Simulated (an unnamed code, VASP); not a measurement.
NiO: VASP beside the unnamed code

```xyz
2
Lattice="2.8315 0.0000 0.0000 0.0000 2.8315 0.0000 0.0000 0.0000 3.3570" Properties=species:S:1:pos:R:3 pbc="T T T"
Ni    0.0000    0.0000    1.6785
O     0.0000    0.0000    0.0000
```

Alike in both runs: functional PBE; k mesh 20 × 20 × 16; occupations gaussian, width 0.1 eV; no spin polarisation.

The unnamed code relaxed the structure, and its values are those at the end. VASP's run is a single point on that final structure, the one shown.

|  | VASP | unnamed code |
| --- | --- | --- |
| version | VASP 6.6.1 | unnamed code |
| potentials or method | VASP PAW PBE potentials, release 64 (Ni_sv_GW, O) | scalar-relativistic, plane waves, PAW |
| plane-wave cutoff (eV) | 700 | 420 |
| valence electrons in the cell | 24 | 24 |

```csv
,VASP,unnamed code,unnamed code less VASP
gap on the k mesh at the Fermi level (eV),none,none,-
pressure (GPa),-0.4,0.0,+0.48
```

A gap of «none» marks a metal or a gap that the smearing closes.

Cost of the runs:

- unnamed code: 97 s of wall time on 1 thread of an Intel Xeon at 2.7 GHz, started by `dft run input.yaml --threads 1 --pin off --max-ram 2560MiB --backend cpu --events-out ev --progress --plain --runs-dir out`.

Each time is that of a single run on a shared host, so it is rough. The unnamed code's time covers its whole relaxation, of 7 steps. The unnamed code was a development build. These times show the scale of the cost.
